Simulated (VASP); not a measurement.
# CsCl (Pm-3m) in VASP: notebook, part 2 of 2

VASP 6.6.1. The steps go on from the part before.

## Step 3: Single point, PBEsol (strained)

INCAR reads:

```
SYSTEM = CsCl
ALGO = Normal
EDIFF = 1E-6
ENCUT = 500
GGA = PS
GGA_COMPAT = .False.
ISIF = 2
ISMEAR = 0
LASPH = .True.
LCHARG = .False.
LREAL = .False.
LWAVE = .False.
NBANDS = 15
NELM = 120
PREC = Accurate
SIGMA = 0.02
```

KPOINTS reads:

```
k-points
0
Gamma
  6 6 6
  0 0 0
```

POSCAR reads:

```
CsCl
1.0
    4.2095005400      0.0000000000      0.0000000000
    0.0000000000      4.2095005400      0.0000000000
    0.0000000000      0.0000000000      4.2095005400
Cs Cl
1 1
Direct
    0.0000000000      0.0000000000      0.0000000000
    0.5000000000      0.5000000000      0.5000000000
```

Potentials or basis: VASP PAW PBE potentials, release 64 (Cs_sv, Cl).

Run with:

```console
$ cat potpaw_PBE.64/Cs_sv/POTCAR potpaw_PBE.64/Cl/POTCAR > POTCAR
$ mpirun -np 1 vasp_std > vasp.out
```

OUTCAR:

```text
SYSTEM = CsCl
   EDIFF = 1E-6
   ENCUT = 500
   GGA = PS
   ISIF = 2
   ISMEAR = 0
   LASPH = .True.
   LREAL = .False.
   NELM = 120
   PREC = Accurate

 ion  position               nearest neighbor table
   1  0.000  0.000  0.000-
   2  0.500  0.500  0.500-

  LATTYP: Found a simple cubic cell.
 ALAT       =     4.2095005400

  Lattice vectors:

 A1 = (   4.2095005400,   0.0000000000,   0.0000000000)
 A2 = (   0.0000000000,   4.2095005400,   0.0000000000)
 A3 = (   0.0000000000,   0.0000000000,   4.2095005400)

Analysis of symmetry for initial positions (statically):
=====================================================================
 Subroutine PRICEL returns:
 Original cell was already a primitive cell.

 Routine SETGRP: Setting up the symmetry group for a
 simple cubic supercell.

 Subroutine GETGRP returns: Found 48 space group operations
[... 9 lines left out ...]

 Routine SETGRP: Setting up the symmetry group for a
 simple cubic supercell.

 Subroutine GETGRP returns: Found 48 space group operations
[... 11 lines left out ...]
                                     Primitive cell

  volume of cell :      74.5919

  direct lattice vectors                    reciprocal lattice vectors
     4.209500540  0.000000000  0.000000000     0.237557874  0.000000000  0.000000000
     0.000000000  4.209500540  0.000000000     0.000000000  0.237557874  0.000000000
     0.000000000  0.000000000  4.209500540     0.000000000  0.000000000  0.237557874

  length of vectors
     4.209500540  4.209500540  4.209500540     0.237557874  0.237557874  0.237557874

  position of ions in fractional coordinates (direct lattice)
     0.000000000  0.000000000  0.000000000
     0.500000000  0.500000000  0.500000000

  ion indices of the primitive-cell ions
   primitive index   ion index
                 1           1
                 2           2

[... 91 lines left out ...]
   GGA     = PS    functional components
   LHFCALC =     F    Hartree Fock is set to
   AEXX    =    0.0000 exact exchange contribution
   IVDW    =     0    specifies the selected vdW correction
   LEPSILON=     F    determine dielectric tensor
   LRPA    =     F    only Hartree local field effects (RPA)
 non-spin polarized calculation
 Gauss-broadening in eV      SIGMA  =   0.02
  energy-cutoff  :      500.00
  volume of cell :       74.59
 maximum number of plane-waves:      1924
 NGX is ok and might be reduce to    32
   NGX = 15   NGY = 15   NGZ = 15

 number of electron      15.9999991 magnetization

 Free energy of the ion-electron system (eV)
  ---------------------------------------------------
  ext. energy  EPLUGINS =         0.00000000
  ---------------------------------------------------
  free energy    TOTEN  =        -6.81177627 eV

  energy without entropy =       -6.81177627  energy(sigma->0) =       -6.81177627

 E-fermi :  -0.5730     XC(G=0):  -8.1831

 val. band max:       -0.7209208731   @ k =   0.0000   0.0000   0.0000
 cond. band min:       4.0678589728   @ k =   0.0000   0.0000   0.0000
 fundamental gap:      4.7887798459
 Fermi energy:        -0.5730293321

 k-point     1 :       0.0000    0.0000    0.0000
  band No.  band energies     occupation
      1     -20.1820      2.00000
      2     -12.7935      2.00000
      3      -6.6904      2.00000
      4      -6.6904      2.00000
      5      -6.6904      2.00000
      6      -0.7209      2.00000
      7      -0.7209      2.00000
      8      -0.7209      2.00000
      9       4.0679      0.00000
     10       4.6010      0.00000
     11       4.6010      0.00000
     12       9.0529      0.00000
     13       9.0529      0.00000
     14       9.0529      0.00000
[... 329 lines left out ...]
      2     -12.6433      2.00000
      3      -7.1596      2.00000
      4      -7.1596      2.00000
      5      -7.1596      2.00000
      6      -1.7032      2.00000
      7      -1.7032      2.00000
      8      -1.7032      2.00000
      9       7.4268      0.00000
     10       7.4268      0.00000
     11       7.4268      0.00000
     12       9.2933      0.00000
     13       9.2933      0.00000
     14       9.2933      0.00000
     15      11.3189      0.00000

------------------------ aborting loop because EDIFF is reached ----------------------------------------

  FORCE on cell =-STRESS in cart. coord.  units (eV):
  Direction    XX          YY          ZZ          XY          YZ          ZX
  --------------------------------------------------------------------------------------
  -------------------------------------------------------------------------------------
  Total       -0.6676371     -0.6676371     -0.6676371     -0.0000000     -0.0000000     -0.0000000
  in kB      -14.3403359    -14.3403359    -14.3403359     -0.0000000     -0.0000000     -0.0000000
  external PRESSURE =     -14.3403359 kB  Pullay stress =       0.0000000 kB

 VOLUME and BASIS-vectors are now :
 -----------------------------------------------------------------------------
  energy-cutoff  :      500.00
  volume of cell :       74.59
      direct lattice vectors                 reciprocal lattice vectors
     4.209500540  0.000000000  0.000000000     0.237557874  0.000000000  0.000000000
     0.000000000  4.209500540  0.000000000     0.000000000  0.237557874  0.000000000
     0.000000000  0.000000000  4.209500540     0.000000000  0.000000000  0.237557874

 POSITION                                       TOTAL-FORCE (eV/Angst)
 -----------------------------------------------------------------------------------
      0.00000      0.00000      0.00000         0.000000      0.000000      0.000000
      2.10475      2.10475      2.10475         0.000000      0.000000      0.000000
 -----------------------------------------------------------------------------------
    total drift:                                0.000000      0.000000     -0.000000

  FREE ENERGIE OF THE ION-ELECTRON SYSTEM (eV)
  ---------------------------------------------------
  free  energy   TOTEN  =        -6.8117762665 eV

  energy  without entropy=       -6.8117762665  energy(sigma->0) =       -6.81177627
```

OSZICAR:

```text
N       E                     dE             d eps       ncg     rms          rms(c)
DAV:   1     0.870536933855E+02    0.87054E+02   -0.64990E+03   600   0.876E+02
DAV:   2    -0.209167595940E+00   -0.87263E+02   -0.80602E+02   869   0.155E+02
DAV:   3    -0.712704653887E+01   -0.69179E+01   -0.68983E+01   768   0.482E+01
DAV:   4    -0.719249420409E+01   -0.65448E-01   -0.65438E-01   698   0.578E+00
DAV:   5    -0.719331340737E+01   -0.81920E-03   -0.81920E-03   817   0.647E-01    0.210E+00
DAV:   6    -0.685728958770E+01    0.33602E+00   -0.37169E-01   754   0.336E+00    0.143E+00
DAV:   7    -0.681327709752E+01    0.44012E-01   -0.11289E-01   775   0.179E+00    0.932E-01
DAV:   8    -0.681174101505E+01    0.15361E-02   -0.16395E-02   712   0.793E-01    0.199E-01
DAV:   9    -0.681166755412E+01    0.73461E-04   -0.26802E-03   768   0.272E-01    0.880E-02
DAV:  10    -0.681176798504E+01   -0.10043E-03   -0.34035E-04   691   0.124E-01    0.112E-02
DAV:  11    -0.681177642954E+01   -0.84445E-05   -0.26779E-05   691   0.309E-02    0.126E-02
DAV:  12    -0.681177626652E+01    0.16303E-06   -0.96131E-06   768   0.170E-02
   1 F= -.68117763E+01 E0= -.68117763E+01  d E =-.280544E-27
```

Wall time 13 s (1 thread of Intel Xeon 8259CL, shared host); peak memory 0.18 GiB.

What came out:

| Item | Value |
| --- | --- |
| Free energy | -6.8118 eV |
| Pressure | -1.4 GPa |
| Band gap on the k mesh | 4.79 eV, direct |

Caveat: the cell differs from its parent crystal (strained); the PAW data sets were made with another functional, which shifts forces and pressure a little; spin-orbit coupling is left out, which moves the levels of the heavy elements.

## Step 4: Single point, PBEsol (strained)

INCAR reads:

```
  PREC = Accurate
  ENCUT = 500
  EDIFF = 1E-6
  ISMEAR = 0
  SIGMA = 0.02
  LREAL = False
  LASPH = True
  NELM = 120
  ALGO = Normal
  ISIF = 2
  LWAVE = False
  LCHARG = False
  GGA = PS
  NBANDS = 15
  GGA_COMPAT = False
```

KPOINTS reads:

```
regular mesh
0
Gamma
  6 6 6
```

POSCAR reads:

```
CsCl
1.0
    4.2147779800      0.0000000000      0.0000000000
    0.0000000000      4.2147779800      0.0000000000
    0.0000000000      0.0000000000      4.2147779800
Cs Cl
1 1
Direct
    0.0000000000      0.0000000000      0.0000000000
    0.5000000000      0.5000000000      0.5000000000
```

Run with:

```console
$ cat potpaw_PBE.64/Cs_sv/POTCAR potpaw_PBE.64/Cl/POTCAR > POTCAR
$ mpirun -np 1 vasp_std > vasp.out
```

Wall time 13 s (1 thread of Intel Xeon 8259CL, shared host); peak memory 0.18 GiB.

Results (log left out):

| Quantity | Value |
| --- | --- |
| Free energy | -6.8093 eV |
| Pressure | -1.5 GPa |
| Band gap on the k mesh | 4.77 eV, direct |

Levels at points of the mesh, in eV from the valence-band top:
```tsv
k point	band 4	band 5	band 6	band 7	band 8	band 9	band 10	band 11	band 12	band 13
(0.00, 0.00, 0.00)	-5.98	-5.98	0.00	0.00	0.00	4.77	5.32	5.32	9.76	9.76
(0.50, 0.00, 0.00)	-5.86	-5.86	-1.08	-0.19	-0.19	6.28	7.18	8.28	9.10	9.17
(0.50, 0.50, 0.00)	-6.64	-5.79	-0.42	-0.42	-0.03	5.75	5.83	7.81	7.81	11.19
(0.50, 0.50, 0.50)	-6.44	-6.44	-0.97	-0.97	-0.97	8.13	8.13	8.13	9.99	9.99
```

Caveat: the cell differs from its parent crystal (strained); the PAW data sets were made with another functional, which shifts forces and pressure a little; spin-orbit coupling is left out, which moves the levels of the heavy elements.
